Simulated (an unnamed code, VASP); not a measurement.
# ZnS: VASP beside the unnamed code

```
Zn S
1.0
     3.80545    0.00000    0.00000
    -1.90273    3.29562    0.00000
     0.00000    0.00000    6.24399
Zn S
2 2
Direct
  0.33333 0.66667 0.00034
  0.66667 0.33333 0.50034
  0.33333 0.66667 0.37466
  0.66667 0.33333 0.87466
```

Alike in both runs: task single point; functional HSE06; k mesh 6 × 6 × 4; no spin polarisation.

```csv
,VASP,unnamed code
version,VASP 6.6.1,unnamed code
potentials or method,"VASP PAW PBE potentials, release 64 (Zn, S)","plane waves, PAW"
plane-wave cutoff (eV),520,420
occupations,"gaussian, width 0.01 eV",fixed
valence electrons in the cell,36,36
```

The unnamed code gave:

```
gap on the k mesh at the Fermi level (eV)                     : 3.44
pressure (GPa)                                                : 1.6
traceless stress, the component that is largest in VASP (GPa) : -0.09
```

Problem. Which values does VASP return?

Solution. gap on the k mesh at the Fermi level (eV): 3.43; pressure (GPa): 1.6; traceless stress, the component that is largest in VASP (GPa): -0.09.

The unnamed code's warnings: stress exchange threshold loose, stress scf threshold loose.

How long it took:

|  | VASP | unnamed code |
| --- | --- | --- |
| wall time | not given | 127 s |
| run on | 4 cores (one MPI rank each) | 2 threads |
| processor | AMD EPYC 9R45 (Zen 5) | Arm Neoverse V1 |
| launch command | `mpirun -np 4 vasp_std > vasp.out` | `dft run input.yaml --threads 2 --pin off --max-ram 2211MiB --backend cpu --events-out ev --progress --plain --runs-dir out` |

Each time is that of a single run on a host shared with other jobs, which can slow it. A run may also have computed things that aren't shown. The unnamed code was a development build. These times show the scale of the cost.
